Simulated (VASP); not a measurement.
Wanted: the native input for a VASP 6.6.1 run.

```
Task                   : single point
Functional             : LDA
Potentials or basis    : VASP PAW LDA potentials, release 64 (Si)
Cutoff                 : 500 eV
k mesh                 : 9 × 9 × 9
Occupations            : fermi-dirac, width 0.01 eV
Spin                   : no spin polarisation
Dipole correction      : no
Further INCAR settings : ALGO = Normal; EDIFF = 1e-06; NBANDS = 11
```

The structure of Si lies in POSCAR:

```
Si
1.0
    0.0000000000      2.7350069755      2.7350069755
    2.7350069755      0.0000000000      2.7350069755
    2.7350069755      2.7350069755      0.0000000000
Si
2
Direct
    0.7499999999      0.7499999999      0.7499999999
    0.4999999999      0.4999999999      0.4999999999
```

One way to write it, as run:

INCAR

```
ALGO = Normal
EDIFF = 1E-6
ENCUT = 500
GGA_COMPAT = F
ISIF = 2
ISMEAR = -1
LASPH = T
LCHARG = F
LREAL = F
LWAVE = F
NBANDS = 11
NELM = 120
PREC = Accurate
SIGMA = 0.01
```

KPOINTS

```
k-points
0
Gamma
  9 9 9
```

Potentials or basis: VASP PAW LDA potentials, release 64 (Si).

The run is started by

```console
$ cat potpaw_LDA.64/Si/POTCAR > POTCAR
$ mpirun -np 1 vasp_std > vasp.out
```

Results of the run:

```json
{
 "Pressure": "-3.3 GPa",
 "Band gap on the k mesh": "0.52 eV (least direct gap 2.51 eV)"
}
```

Caveat: the cell stands under tension; an odd mesh through Γ misses points on the zone boundary, where band edges can lie.

Wall time 11 s on 1 thread of Intel Xeon 8481C, on a shared host, peak memory 0.13 GiB.
